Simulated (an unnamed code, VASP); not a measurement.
# Ag in VASP and in the unnamed code

```
CELL_PARAMETERS angstrom
0.00000 1.89632 1.89632
1.89632 0.00000 1.89632
1.89632 1.89632 0.00000
ATOMIC_POSITIONS crystal
Ag 0.00000 0.00000 0.00000
```

Change from the starting cell: volume scaled by 0.8.

Alike in both runs: task relaxation of cell and atoms; functional rpbe exchange, lyp correlation; k mesh 11 × 11 × 11; occupations fermi-dirac, width 0.01 eV; collinear spin.

|  | VASP | unnamed code |
| --- | --- | --- |
| version | VASP 6.6.1 | unnamed code |
| potentials or method | VASP PAW PBE potentials, release 64 (Ag), cutoff 500 eV | all-electron LAPW, inner shells corrected to Dirac's equation |

```csv
,VASP,unnamed code,unnamed code less VASP
net moment per atom (μB),0.00,0.00,0.000
relaxed volume (Å³/atom),20.23,20.47,+0.237
relaxed cell length with the largest relative difference (Å),3.059,3.070,+0.0119
```

VASP's potentials were made for PBE, not for rpbe exchange, lyp correlation. The unnamed code ran all-electron here, and VASP with PAW potentials.

Noted on VASP's run: the volume moved by over 15 %.

Time and hardware:

- unnamed code: 36 s of wall time on 1 thread of an Intel Xeon 6975P-C (Granite Rapids), started by `dft run input.yaml --threads 1 --pin off --max-ram 2560MiB --backend cpu --events-out ev --progress --plain --runs-dir out`.

Each time is that of a single run on a host shared with other jobs, which can slow it. The unnamed code's time covers its whole relaxation, of 6 steps. The unnamed code was a development build. These times show the scale of the cost.
